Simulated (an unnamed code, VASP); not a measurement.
**ZrTi3N4 in VASP and in the unnamed code**

```
Zr Ti N
1.0
     3.00769    0.00000    0.00000
    -1.50385    2.60474    0.00000
     0.00000    0.00000   10.44917
Zr Ti N
1 3 4
Direct
  0.66667 0.33333 0.50000
  0.33333 0.66667 0.75690
  0.33333 0.66667 0.24310
  0.66667 0.33333 0.00000
  0.00000 0.00000 0.63558
  0.00000 0.00000 0.12158
  0.00000 0.00000 0.87842
  0.00000 0.00000 0.36442
```

Alike in both runs: functional PBE; k mesh 12 × 12 × 4; occupations gaussian, width 0.1 eV; no spin polarisation.

The unnamed code relaxed the structure, and its values are those at the end. VASP's run is a single point on that final structure, the one shown.

|  | VASP | unnamed code |
| --- | --- | --- |
| version | VASP 6.6.1 | unnamed code |
| potentials or method | VASP PAW PBE potentials, release 64 (Zr_sv, Ti_sv, N) | scalar-relativistic, plane waves, PAW |
| plane-wave cutoff (eV) | 600 | 420 |
| valence electrons in the cell | 68 | 68 |

The unnamed code gave:

| Quantity | Value |
| --- | --- |
| gap on the k mesh at the Fermi level (eV) | none |
| pressure (GPa) | 0.0 |

Problem. Estimate VASP's values.

Solution. gap on the k mesh at the Fermi level (eV): none; pressure (GPa): 0.3.

A gap of «none» marks a metal or a gap that the smearing closes. The functional is the same, so the differences come from potentials, cutoffs and numerics.

How long it took:

|  | VASP | unnamed code |
| --- | --- | --- |
| wall time | not given | 84 s |
| run on | 1 core | 1 thread |
| processor | virtual AMD Turin | Intel Xeon Platinum 8259CL (Skylake/Cascade Lake) |
| launch command | `mpirun -np 1 vasp_std > vasp.out` | `dft run input.yaml --threads 1 --pin off --max-ram 2560MiB --backend cpu --events-out ev --progress --plain --runs-dir out` |

Each run was timed once on a host shared with other jobs, which can slow it. The unnamed code's time covers its whole relaxation, of 5 steps. The unnamed code was a development build.
